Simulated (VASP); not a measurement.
# Li in VASP: notebook, part 2 of 2

VASP 6.6.1. Earlier steps stand in the parts before.

### 4 Electric field gradients, r2SCAN (equal xy, yz and zx shear strains of +1.5 %)

File POSCAR:

```
Li
1.0
    3.0147964037      0.0226109730      0.0226109730
   -1.4878165248      2.5995847864      0.0082761905
    0.0383124165      0.0383124165      5.1083222000
Li
2
Direct
    0.3333333333      0.6666666667      0.2500000000
    0.6666666667      0.3333333333      0.7500000000
```

File INCAR.step1:

```
SYSTEM = Li
ALGO = Normal
EDIFF = 1E-4
ENCUT = 520
GGA = PE
ISMEAR = -1
LASPH = .True.
LCHARG = .False.
LREAL = .False.
LWAVE = .True.
NBANDS = 10
NELM = 80
PREC = Accurate
SIGMA = 0.05
```

File INCAR.step2:

```
SYSTEM = Li
ALGO = Normal
EDIFF = 1E-8
ENCUT = 520
ISIF = 2
ISMEAR = -1
ISTART = 1
LASPH = .True.
LCHARG = .False.
LEFG = .True.
LMIXTAU = .True.
LREAL = .False.
LWAVE = .False.
METAGGA = R2SCAN
NBANDS = 10
NELM = 80
PREC = Accurate
SIGMA = 0.05
```

File KPOINTS:

```
k-points
0
Gamma
  14 14 7
  0 0 0
```

Potentials or basis: VASP PAW PBE potentials, release 64 (Li_sv).

Command:

```console
$ cat potpaw_PBE.64/Li_sv/POTCAR > POTCAR
$ cp INCAR.step1 INCAR
$ mpirun -np 1 vasp_std > vasp.out
$ cp INCAR.step2 INCAR
$ mpirun -np 1 vasp_std > vasp.out
```

OUTCAR:

```text
SYSTEM = Li
   EDIFF = 1E-8
   ENCUT = 520
   ISIF = 2
   ISMEAR = -1
   ISTART = 1
   LASPH = .True.
   LREAL = .False.
   METAGGA = R2SCAN
   NELM = 80
   PREC = Accurate

 ion  position               nearest neighbor table
   1  0.333  0.667  0.250-
   2  0.667  0.333  0.750-

  LATTYP: Found a triclinic cell.
 ALAT       =     3.0345563379
 B/A-ratio  =     0.9870462643
 C/A-ratio  =     1.6834782308
 COS(alpha) =     0.0055466261
 COS(beta)  =     0.0204321444
 COS(gamma) =     0.5000425004
[... 526 lines left out ...]

  FREE ENERGIE OF THE ION-ELECTRON SYSTEM (eV)
  ---------------------------------------------------
  free  energy   TOTEN  =        -4.7655281494 eV

  energy  without entropy=       -4.7589507112  energy(sigma->0) =       -4.76223943

 Electric field gradients (V/A^2)
---------------------------------------------------------------------
 ion       V_xx      V_yy      V_zz      V_xy      V_xz      V_yz
---------------------------------------------------------------------
   1       0.063     0.064    -0.128    -0.037    -0.015    -0.015
   2       0.063     0.064    -0.128    -0.037    -0.015    -0.015
---------------------------------------------------------------------

 Electric field gradients after diagonalization (V/A^2)
 (convention: |V_zz| > |V_xx| > |V_yy|)
----------------------------------------------------------------------
 ion       V_xx      V_yy      V_zz     asymmetry (V_yy - V_xx)/ V_zz
----------------------------------------------------------------------
   1       0.101     0.030    -0.130       0.545
   2       0.101     0.030    -0.130       0.545
----------------------------------------------------------------------

           NMR quadrupolar parameters

 Cq : quadrupolar parameter    Cq=e*Q*V_zz/h
 eta: asymmetry parameters     (V_yy - V_xx)/ V_zz
 Q  : nuclear electric quadrupole moment in mb (millibarn)
----------------------------------------------------------------------
 ion       Cq(MHz)       eta       Q (mb)
----------------------------------------------------------------------
   1      -0.000       0.545       1.000
   2      -0.000       0.545       1.000
----------------------------------------------------------------------
```

OUTCAR.step1:

```text
SYSTEM = Li
   EDIFF = 1E-4
   ENCUT = 520
   GGA = PE
   ISMEAR = -1
   LASPH = .True.
   LREAL = .False.
[... 536 lines left out ...]
      0.02263      1.75017      1.29014        -0.004305     -0.000240      0.000340
      1.54266      0.91034      3.84907         0.004305      0.000240     -0.000340
 -----------------------------------------------------------------------------------
    total drift:                               -0.000000      0.000000     -0.000000

  FREE ENERGIE OF THE ION-ELECTRON SYSTEM (eV)
  ---------------------------------------------------
  free  energy   TOTEN  =        -3.8156294078 eV

  energy  without entropy=       -3.8084800992  energy(sigma->0) =       -3.81205475
```

OSZICAR.step1:

```text
N       E                     dE             d eps       ncg     rms          rms(c)
DAV:   1     0.177325464908E+02    0.17733E+02   -0.32252E+03 13760   0.569E+02
DAV:   2    -0.121677597237E+01   -0.18949E+02   -0.18362E+02 17656   0.110E+02
DAV:   3    -0.376849830425E+01   -0.25517E+01   -0.25316E+01 22620   0.312E+01
DAV:   4    -0.381865608145E+01   -0.50158E-01   -0.50041E-01 18070   0.451E+00
DAV:   5    -0.381900239154E+01   -0.34631E-03   -0.34630E-03 18186   0.420E-01    0.304E-01
DAV:   6    -0.381671340850E+01    0.22890E-02   -0.67532E-04 24194   0.114E-01    0.173E-01
DAV:   7    -0.381563232546E+01    0.10811E-02   -0.13254E-03 25702   0.164E-01    0.388E-02
DAV:   8    -0.381562940778E+01    0.29177E-05   -0.18524E-05 10444   0.403E-02
   1 F= -.38156294E+01 E0= -.38120548E+01  d E =-.714931E-02
```

Wall time 18 min (1 thread of Intel Xeon 6975P-C (Granite Rapids), shared host); peak memory 0.33 GiB.

Results:

```
Free energy                             : -4.7655 eV
Largest force                           : 0.004 eV/Å
Band gap on the k mesh                  : zero (bands 3 and 4 overlap by 4.49 eV)
Largest electric field gradient by atom : Li -0.13 V/Å²
```

Forces in eV/Å, atoms in the order of the input:
```
Li  -0.004  0.000  0.000
Li   0.004  0.000  0.000
```

Levels at points of the mesh, in eV from the Fermi level:
| k point | band 1 | band 2 | band 3 | band 4 | band 5 | band 6 | band 7 | band 8 |
| --- | --- | --- | --- | --- | --- | --- | --- | --- |
| (0.00, 0.00, 0.00) | -48.03 | -48.01 | -3.88 | -0.21 | 2.88 | 14.25 | 14.51 | 15.43 |
| (0.50, 0.00, 0.00) | -48.01 | -48.00 | -0.05 | 1.17 | 4.99 | 6.12 | 6.63 | 8.44 |
| (0.00, 0.50, 0.00) | -48.01 | -48.00 | 0.00 | 1.23 | 5.09 | 6.19 | 6.68 | 8.45 |
| (0.50, 0.50, 0.00) | -48.01 | -48.00 | 0.06 | 1.29 | 5.18 | 6.26 | 6.72 | 8.46 |

Caveat: the cell differs from its parent crystal (equal xy, yz and zx shear strains of +1.5 %); without QUAD_EFG the Cq values of the log hold for a quadrupole moment of 1 mb, not for the nuclei; the PAW data sets were made with another functional, which shifts forces and pressure a little.

### 5 The runs side by side

```csv
cell,gap on the mesh (eV)
"a = 2.956, b = 2.956, c = 5.313 Å, angles 90.0, 90.0, 120.0°, 2 atoms, atomic positions A",none
"a = 3.015, b = 3.015, c = 5.108 Å, angles 90.0, 90.0, 120.0°, 2 atoms, atomic positions B",none
"a = 3.015, b = 2.995, c = 5.109 Å, angles 89.7, 89.1, 119.4°, 2 atoms, atomic positions A",none
```

Alike in all rows: task electric field gradients; level r2SCAN; potentials or basis VASP PAW PBE potentials, release 64 (Li_sv); no spin polarisation; k mesh 14 × 14 × 7; cutoff (eV) 520; smearing fermi-dirac 0.05 eV.

Caveats: the PAW data sets were made with another functional, which shifts forces and pressure a little.

Absolute energies hang on the potentials; compare differences alone.
